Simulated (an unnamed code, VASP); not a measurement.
**One calculation of Al, two programs**

```
CELL_PARAMETERS angstrom
0.00000 2.00779 2.00779
2.00779 0.00000 2.00779
2.00779 2.00779 0.00000
ATOMIC_POSITIONS crystal
Al 0.00000 0.00000 0.00000
```

Alike in both runs: functional PBEsol; k mesh 18 × 18 × 18; occupations fermi-dirac, width 0.08 eV; no spin polarisation.

The unnamed code relaxed the structure, and its values are those at the end. VASP's run is a single point on that final structure, the one shown.

|  | VASP | unnamed code |
| --- | --- | --- |
| version | VASP 6.6.1 | unnamed code |
| potentials or method | VASP PAW PBE potentials, release 64 (Al) | PAW with the unnamed code's default frozen-core files, scalar-relativistic |
| plane-wave cutoff (eV) | 520 | 420 |
| valence electrons in the cell | 3 | 3 |

```csv
,VASP,unnamed code,unnamed code less VASP
pressure (GPa),0.0,0.0,-0.06
```

VASP's potentials were made for PBE, not for PBEsol. With one functional, cell and mesh, what is left measures potentials, basis and numerics.

Run times:

|  | unnamed code | VASP |
| --- | --- | --- |
| wall time | 2 s | not given |
| run on | 2 threads | 1 core |
| processor | Arm Neoverse V2 | Intel Xeon 6975P-C (Granite Rapids) |
| launch command | `dft run input.yaml --threads 2 --pin off --max-ram 4096MiB --backend cpu --events-out ev --progress --plain --runs-dir out` | `mpirun -np 1 vasp_std > vasp.out` |

Each time is that of a single run on a host shared with other jobs, which can slow it. The unnamed code's time covers its whole relaxation, of 4 steps. The unnamed code was a development build. These times show the scale of the cost.
